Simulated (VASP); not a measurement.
# HfO2 (Fm-3m) in VASP: single point with r2SCAN

Aim: the single point of HfO2 with r2SCAN.

Everything below comes from runs of VASP 6.6.1. Logs are shortened: lines on timing, memory, paths and dates and some standing lists are left out, and cuts for length are marked.

### Step 1. The cell of the first run

The structure is cubic, space group Fm-3m (No. 225). Conventional cell: a = 5.115 Å, b = 5.115 Å, c = 5.115 Å, α = 90.00°, β = 90.00°, γ = 90.00°. Hf (site symmetry m-3m) has 8 O at 2.21 Å within 2.9 Å. Within 2.9 Å of O (site symmetry -43m) lie 4 Hf at 2.21 Å and 6 O at 2.56 Å.

### Step 2. Single point, r2SCAN

POSCAR reads:

```
HfO2
1.0
    0.0000000000      2.5575000000      2.5575000000
    2.5575000000      0.0000000000      2.5575000000
    2.5575000000      2.5575000000      0.0000000000
Hf O
1 2
Direct
    0.0000000000      0.0000000000      0.0000000000
    0.2500000000      0.2500000000      0.2500000000
    0.7500000000      0.7500000000      0.7500000000
```

INCAR.step1 reads:

```
SYSTEM = HfO2
PREC = Accurate ; ENCUT = 660
ISMEAR = 0 ; SIGMA = 0.05
LREAL = .FALSE. ; LASPH = .TRUE.
NELM = 120 ; NBANDS = 18
ISYM = 0 ; GGA = PE
ALGO = Normal ; EDIFF = 1E-5
LWAVE = .TRUE. ; LCHARG = .FALSE.
GGA_COMPAT = .FALSE.
```

INCAR.step2 reads:

```
SYSTEM = HfO2
PREC = Accurate ; ENCUT = 660
EDIFF = 1E-6 ; ISMEAR = 0
SIGMA = 0.05 ; LREAL = .FALSE.
LASPH = .TRUE. ; NELM = 120
ALGO = Normal ; ISIF = 2
LWAVE = .FALSE. ; LCHARG = .TRUE.
METAGGA = R2SCAN ; LMIXTAU = .TRUE.
LELF = .TRUE. ; LVHAR = .TRUE.
NBANDS = 18 ; ISYM = 0
ISTART = 1 ; GGA_COMPAT = .FALSE.
```

KPOINTS reads:

```
Automatic mesh
0
Gamma
  8 8 8
  0.5 0.5 0.5
```

Potentials or basis: VASP PAW PBE potentials, release 64 (Hf_pv, O).

Started as:

```sh
$ cat potpaw_PBE.64/Hf_pv/POTCAR potpaw_PBE.64/O/POTCAR > POTCAR
$ cp INCAR.step1 INCAR
$ mpirun -np 1 vasp_std > vasp.out
$ cp INCAR.step2 INCAR
$ mpirun -np 1 vasp_std > vasp.out
```

OUTCAR:

```text
SYSTEM = HfO2
   PREC = Accurate
   ENCUT = 660
   EDIFF = 1E-6
   ISMEAR = 0
   LREAL = .FALSE.
   LASPH = .TRUE.
   NELM = 120
   ISIF = 2
   METAGGA = R2SCAN
   ISYM = 0
   ISTART = 1

 ion  position               nearest neighbor table
   1  0.000  0.000  0.000-   3 2.21   3 2.21   3 2.21   2 2.21   3 2.21   2 2.21   2 2.21   2 2.21

   2  0.250  0.250  0.250-   1 2.21   1 2.21   1 2.21   1 2.21
   3  0.750  0.750  0.750-   1 2.21   1 2.21   1 2.21   1 2.21

IMPORTANT INFORMATION: All symmetrisations will be switched off!
NOSYMM: (Re-)initialisation of all symmetry stuff for point group C_1.

----------------------------------------------------------------------------------------

                                     Primitive cell

  volume of cell :      33.4562

  direct lattice vectors                    reciprocal lattice vectors
     0.000000000  2.557500000  2.557500000    -0.195503421  0.195503421  0.195503421
     2.557500000  0.000000000  2.557500000     0.195503421 -0.195503421  0.195503421
     2.557500000  2.557500000  0.000000000     0.195503421  0.195503421 -0.195503421

  length of vectors
     3.616851186  3.616851186  3.616851186     0.338621859  0.338621859  0.338621859

  position of ions in fractional coordinates (direct lattice)
     0.000000000  0.000000000  0.000000000
     0.250000000  0.250000000  0.250000000
     0.750000000  0.750000000  0.750000000

  ion indices of the primitive-cell ions
   primitive index   ion index
                 1           1
                 2           2
                 3           3

----------------------------------------------------------------------------------------

 KPOINTS: Automatic mesh

Automatic generation of k-mesh.
 Grid dimensions read from file:
 generate k-points for:    8    8    8

 Generating k-lattice:

  Cartesian coordinates                     Fractional coordinates (reciprocal lattice)
    -0.024437928  0.024437928  0.024437928     0.125000000  0.000000000  0.000000000
     0.024437928 -0.024437928  0.024437928     0.000000000  0.125000000  0.000000000
     0.024437928  0.024437928 -0.024437928     0.000000000  0.000000000  0.125000000

  Length of vectors
     0.042327732  0.042327732  0.042327732

  Shift w.r.t. Gamma in fractional coordinates (k-lattice)
     0.500000000  0.500000000  0.500000000

 Subroutine IBZKPT returns following result:
 ===========================================

 Found   1024 irreducible k-points:

 Following reciprocal coordinates:
            Coordinates               Weight
  0.062500  0.062500  0.062500      2.000000
  0.062500  0.000000  0.000000      2.000000
  0.000000  0.000000 -0.062500      2.000000
  0.000000  0.062500  0.000000      2.000000
  0.187500  0.062500  0.062500      2.000000
  0.062500  0.187500  0.062500      2.000000
[... 16 lines left out ...]
  0.000000  0.250000 -0.062500      2.000000
  0.250000  0.000000 -0.062500      2.000000
 [... further k-points ...]
   k-points           NKPTS =   1024   k-points in BZ     NKDIM =   1024   number of bands    NBANDS=     18
   number of dos      NEDOS =    301   number of ions     NIONS =      3
   total plane-waves  NPLWV =  27000
   dimension x,y,z NGX =    30 NGY =   30 NGZ =   30
   dimension x,y,z NGXF=    60 NGYF=   60 NGZF=   60
   ions per type =               1   2
   NGX,Y,Z   is equivalent  to a cutoff of  13.79, 13.79, 13.79 a.u.
   NGXF,Y,Z  is equivalent  to a cutoff of  27.58, 27.58, 27.58 a.u.
 SYSTEM =  HfO2
   PREC   = accura    normal or accurate (medium, high low for compatibility)
   ISTART =      1    job   : 0-new  1-cont  2-samecut
   ICHARG =      0    charge: 1-file 2-atom 10-const
   ISPIN  =      1    spin polarized calculation?
   LNONCOLLINEAR =      F non collinear calculations
   LSORBIT =      F    spin-orbit coupling
   LASPH  =      T    aspherical Exc in radial PAW
   ENCUT  =  660.0 eV  48.51 Ry    6.96 a.u.   7.58  7.58  7.58*2*pi/ulx,y,z
   NELM   =    120;   NELMIN=  2; NELMDL=  0     # of ELM steps
   EDIFF  = 0.1E-05   stopping-criterion for ELM
   LREAL  =      F    real-space projection
   EDIFFG = 0.1E-04   stopping-criterion for IOM
   NSW    =      0    number of steps for IOM
   IBRION =     -1    ionic relax: 0-MD 1-quasi-New 2-CG
   NFREE  =      0    steps in history (QN), initial steepest desc. (CG)
   ISIF   =      2    stress and relaxation
   ISYM   =      0    0-nonsym 1-usesym 2-fastsym
   POTIM  = 0.5000    time-step for ionic-motion
   TEBEG  =    0.0;   TEEND  =   0.0 temperature during run
   PSTRESS=    0.0 pullay stress
   NELECT =      22.0000    total number of electrons
   NUPDOWN=      -1.0000    fix difference up-down
   EMIN   =  10.00;   EMAX   =-10.00  energy-range for DOS
   EFERMI =   0.00;   METHOD = LEGACY
   ISMEAR =     0;   SIGMA  =   0.05  broadening in eV -4-tet -1-fermi 0-gaus
   EFERMI_NEDOS =   21; number of points for ismear=-14 and -15
   IALGO  =     38    algorithm
   IMIX   =      4    mixing-type and parameters
     AMIX     =   0.40;   BMIX     =  1.00
     AMIX_MAG =   1.60;   BMIX_MAG =  1.00
  volume/ion in A,a.u.               =      11.15        75.26
  Fermi-wavevector in a.u.,A,eV,Ry     =   1.423607  2.690227 27.574337  2.026657
  Thomas-Fermi vector in A             =   2.544186
   LORBIT       =      0    0 simple, 1 ext, 2 COOP (PROOUT), +10 PAW based schemes
   METAGGA = R2SCAN    functional components
   LHFCALC =     F    Hartree Fock is set to
   AEXX    =    0.0000 exact exchange contribution
   IVDW    =     0    specifies the selected vdW correction
   LEPSILON=     F    determine dielectric tensor
   LRPA    =     F    only Hartree local field effects (RPA)
 non-spin polarized calculation
 Gauss-broadening in eV      SIGMA  =   0.05
  energy-cutoff  :      660.00
  volume of cell :       33.46
 maximum number of plane-waves:      1306
   NGX = 15   NGY = 15   NGZ = 15

 number of electron      21.9999993 magnetization

 Free energy of the ion-electron system (eV)
  ---------------------------------------------------
  ext. energy  EPLUGINS =         0.00000000
  ---------------------------------------------------
  free energy    TOTEN  =       -68.50601404 eV

  energy without entropy =      -68.50601404  energy(sigma->0) =      -68.50601404

 E-fermi :   3.8942     XC(G=0): -12.4235

 val. band max:        3.5905842673   @ k =   0.5000   0.5000  -0.0625
 cond. band min:       7.9765309124   @ k =  -0.4375  -0.4375   0.0625
 fundamental gap:      4.3859466450
 Fermi energy:         3.8941795051

 k-point     1 :       0.0625    0.0625    0.0625
  band No.  band energies     occupation
      1     -27.1182      2.00000
      2     -27.1040      2.00000
      3     -27.1040      2.00000
      4     -15.8281      2.00000
      5     -13.0503      2.00000
      6      -1.5535      2.00000
[... 10 lines left out ...]
     17      14.2687      0.00000
     18      16.1800      0.00000

 k-point     2 :       0.0625    0.0000    0.0000
  band No.  band energies     occupation
      1     -27.1182      2.00000
      2     -27.1040      2.00000
      3     -27.1040      2.00000
      4     -15.8281      2.00000
      5     -13.0503      2.00000
      6      -1.5535      2.00000
[... 10 lines left out ...]
     17      14.2687      0.00000
     18      16.1800      0.00000

 k-point     3 :       0.0000    0.0000   -0.0625
  band No.  band energies     occupation
      1     -27.1182      2.00000
      2     -27.1040      2.00000
      3     -27.1040      2.00000
      4     -15.8281      2.00000
      5     -13.0503      2.00000
      6      -1.5535      2.00000
[... 10 lines left out ...]
     17      14.2687      0.00000
     18      16.1800      0.00000

 k-point     4 :       0.0000    0.0625    0.0000
  band No.  band energies     occupation
      1     -27.1182      2.00000
      2     -27.1040      2.00000
      3     -27.1040      2.00000
      4     -15.8281      2.00000
      5     -13.0503      2.00000
      6      -1.5535      2.00000
[... 10 lines left out ...]
     17      14.2687      0.00000
     18      16.1800      0.00000

 k-point     5 :       0.1875    0.0625    0.0625
  band No.  band energies     occupation
      1     -27.1902      2.00000
      2     -27.1203      2.00000
      3     -27.1093      2.00000
      4     -15.5783      2.00000
      5     -13.2452      2.00000
      6      -1.4147      2.00000
[... 10 lines left out ...]
     17      14.0894      0.00000
     18      16.1780      0.00000

 k-point     6 :       0.0625    0.1875    0.0625
  band No.  band energies     occupation
      1     -27.1902      2.00000
      2     -27.1203      2.00000
      3     -27.1093      2.00000
      4     -15.5783      2.00000
      5     -13.2452      2.00000
      6      -1.4147      2.00000
[... 307 lines left out ...]
 k-point    21 :       0.3125    0.2500    0.2500
  band No.  band energies     occupation
      1     -27.3295      2.00000
      2     -27.1407      2.00000
      3     -27.1245      2.00000
      4     -15.1040      2.00000
      5     -13.5615      2.00000
      6      -1.0918      2.00000
[... 10 lines left out ...]
     17      13.6458      0.00000
     18      16.1681      0.00000

 k-point    22 :       0.0625   -0.2500    0.0000
  band No.  band energies     occupation
      1     -27.3295      2.00000
      2     -27.1407      2.00000
      3     -27.1245      2.00000
      4     -15.1040      2.00000
      5     -13.5615      2.00000
      6      -1.0918      2.00000
[... 10 lines left out ...]
     17      13.6458      0.00000
     18      16.1681      0.00000

 k-point    23 :       0.0000    0.2500   -0.0625
  band No.  band energies     occupation
      1     -27.3295      2.00000
      2     -27.1407      2.00000
      3     -27.1245      2.00000
      4     -15.1040      2.00000
      5     -13.5615      2.00000
      6      -1.0918      2.00000
[... 10 lines left out ...]
     17      13.6458      0.00000
     18      16.1681      0.00000

 k-point    24 :       0.2500    0.0000   -0.0625
  band No.  band energies     occupation
      1     -27.3295      2.00000
      2     -27.1407      2.00000
      3     -27.1245      2.00000
      4     -15.1040      2.00000
      5     -13.5615      2.00000
      6      -1.0918      2.00000
[... 10 lines left out ...]
     17      13.6458      0.00000
     18      16.1681      0.00000

 [... further k-points ...]

------------------------ aborting loop because EDIFF is reached ----------------------------------------

  FORCE on cell =-STRESS in cart. coord.  units (eV):
  Direction    XX          YY          ZZ          XY          YZ          ZX
  --------------------------------------------------------------------------------------
  -------------------------------------------------------------------------------------
  Total       -2.5730141     -2.5730135     -2.5730179     -0.0000078     -0.0000070     -0.0000072
  in kB     -123.2184745   -123.2184470   -123.2186542     -0.0003729     -0.0003366     -0.0003438
  external PRESSURE =    -123.2185252 kB  Pullay stress =       0.0000000 kB

 VOLUME and BASIS-vectors are now :
 -----------------------------------------------------------------------------
  energy-cutoff  :      660.00
  volume of cell :       33.46
      direct lattice vectors                 reciprocal lattice vectors
     0.000000000  2.557500000  2.557500000    -0.195503421  0.195503421  0.195503421
     2.557500000  0.000000000  2.557500000     0.195503421 -0.195503421  0.195503421
     2.557500000  2.557500000  0.000000000     0.195503421  0.195503421 -0.195503421

 POSITION                                       TOTAL-FORCE (eV/Angst)
 -----------------------------------------------------------------------------------
      0.00000      0.00000      0.00000         0.000001      0.000000     -0.000000
      1.27875      1.27875      1.27875        -0.000004     -0.000004     -0.000004
      3.83625      3.83625      3.83625         0.000003      0.000004      0.000004
 -----------------------------------------------------------------------------------
    total drift:                               -0.000001      0.000000     -0.000000

  FREE ENERGIE OF THE ION-ELECTRON SYSTEM (eV)
  ---------------------------------------------------
  free  energy   TOTEN  =       -68.5060140355 eV

  energy  without entropy=      -68.5060140355  energy(sigma->0) =      -68.50601404
```

Wall time 59 min (1 thread of Oxide Virtual Turin-like, shared host); peak memory 0.81 GiB.

What came out:

```yaml
Free_energy: -68.5060 eV
Pressure: -12.3 GPa
Band_gap_on_the_k_mesh: 4.39 eV
```

Caveat: the cell stands under tension; the PAW data sets were made with another functional, which shifts forces and pressure a little; spin-orbit coupling is left out, which moves the levels of the heavy elements; a shifted mesh leaves out Γ, where band edges can lie. A k mesh can miss the band edges.
